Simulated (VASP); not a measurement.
# GaP: single point with PBE+D3(BJ)

The system is GaP, a slab with vacuum.

```
CELL_PARAMETERS angstrom
3.83700 0.00000 0.00000
-1.91850 3.32294 0.00000
0.00000 0.00000 28.00000
ATOMIC_POSITIONS crystal
Ga 0.33333 0.66667 0.50766
P 0.66667 0.33333 0.49234
```

- Program: VASP 6.6.1
- Task: single point
- Functional: PBE
- Dispersion: D3(BJ)
- Potentials or basis: VASP PAW PBE potentials, release 64 (Ga_d, P)
- Cutoff: 400 eV
- k mesh: 9 × 9 × 1
- Occupations: gaussian, width 0.02 eV
- Spin: no spin polarisation

* Largest force: 0.021 eV/Å
* Band gap on the k mesh: 2.09 eV (least direct gap 2.18 eV)
* Dispersion energy per atom: -0.133 eV

Forces on the atoms (eV/Å):
```
Ga   0.000  0.000  0.021
P    0.000  0.000 -0.021
```

Levels at points of the mesh, in eV from the valence-band top:
| k point | band 6 | band 7 | band 8 | band 9 | band 10 | band 11 | band 12 | band 13 |
| --- | --- | --- | --- | --- | --- | --- | --- | --- |
| (0.00, 0.00, 0.00) | -11.09 | -2.38 | -0.30 | -0.30 | 2.09 | 3.73 | 4.99 | 5.02 |

Run time: 2 min on 1 thread of Intel Xeon 8481C (shared host), peak memory 0.4 GiB.
